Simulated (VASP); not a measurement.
Write the native input for VASP 6.6.1 that does the following.

| Property | Result |
| --- | --- |
| Task | single point |
| Functional | PBEsol |
| Potentials or basis | VASP PAW PBE potentials, release 64 (Li_sv, Ta_pv, O) |
| Cutoff | 750 eV |
| k mesh | 6 × 6 × 6 |
| Occupations | gaussian, width 0.1 eV |
| Spin | no spin polarisation |
| Dipole correction | no |
| Further INCAR settings | ALGO = Normal; EDIFF = 1e-06; NBANDS = 43 |

The structure of LiTaO3 lies in POSCAR:

```
LiTaO3
1.0
    2.5699213341      1.4837447740      4.5916225551
   -2.5699213341      1.4837447740      4.5916225551
    0.0000000000     -2.9674895480      4.5916225551
Li Ta O
2 2 6
Direct
    0.2795531026      0.2795531026      0.2795531026
    0.7795531026      0.7795531026      0.7795531026
   -0.0040798372     -0.0040798372     -0.0040798372
    0.4959201628      0.4959201628      0.4959201628
    0.1141813303      0.3608461197      0.7213142846
    0.7213142846      0.1141813303      0.3608461197
    0.3608461197      0.7213142846      0.1141813303
    0.2213142846      0.8608461197      0.6141813303
    0.8608461197      0.6141813303      0.2213142846
    0.6141813303      0.2213142846      0.8608461197
```

One way to write it, as run:

INCAR

```
PREC = Accurate
ENCUT = 750
EDIFF = 1E-6
ISMEAR = 0
SIGMA = 0.1
LREAL = F
LASPH = T
NELM = 120
ALGO = Normal
ISIF = 2
LWAVE = F
LCHARG = F
GGA = PS
NBANDS = 43
GGA_COMPAT = F
```

KPOINTS

```
Automatic mesh
0
Gamma
  6 6 6
```

Potentials or basis: VASP PAW PBE potentials, release 64 (Li_sv, Ta_pv, O).

The run is started by

```bash
$ cat potpaw_PBE.64/Li_sv/POTCAR potpaw_PBE.64/Ta_pv/POTCAR potpaw_PBE.64/O/POTCAR > POTCAR
$ mpirun -np 1 vasp_std > vasp.out
```

It gave:

The pressure is 0.7 GPa. The largest force is 0.103 eV/Å. The band gap on the k mesh is 3.77 eV (least direct gap 3.79 eV).

Caveat: the PAW data sets were made with another functional, which shifts forces and pressure a little; spin-orbit coupling is left out, which moves the levels of the heavy elements.

Wall time 4.5 min on 1 thread of Oxide Virtual Turin-like Processor (shared host), peak memory 0.43 GiB.
